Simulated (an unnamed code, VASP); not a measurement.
One calculation of Gd3Bi, two programs

```
Gd Bi
1.0
     0.00000    4.07652    4.07652
     4.07652    0.00000    4.07652
     4.07652    4.07652    0.00000
Gd Bi
3 1
Direct
  0.50000 0.50000 0.50000
  0.25000 0.25000 0.25000
  0.75000 0.75000 0.75000
  0.00000 0.00000 0.00000
```

Alike in both runs: task single point; functional r2SCAN; k mesh 5 × 5 × 5; occupations gaussian, width 0.1079 eV; collinear spin; Hubbard terms Gd f U = 3.85 eV.

|  | VASP | unnamed code |
| --- | --- | --- |
| version | VASP 6.6.1 | unnamed code |
| potentials or method | VASP PAW PBE potentials, release 64 (Gd, Bi_d) | PAW plane waves |
| plane-wave cutoff (eV) | 520 | 500 |
| valence electrons in the cell | 69 | 69 |

VASP gave:

```
pressure (GPa)                                                : -3.7
net moment per atom (μB)                                      : 2.62
size of the moment on the site where the two differ most (μB) : 7.40
```

**Question.** What did the unnamed code give for the same quantities?

**Answer.** Pressure (GPa): -3.8; net moment per atom (μB): 2.62; size of the moment on the site where the two differ most (μB): 8.06.

VASP's potentials were made for PBE, not for r2SCAN. Site moments also hang on the region over which each program counts them. The programs project onto different local orbitals, so the same U acts differently, and such runs can settle in different states. The unnamed code's warnings: filled band counts differ across k points, stability check not made.

Neither program's run includes spin-orbit coupling.
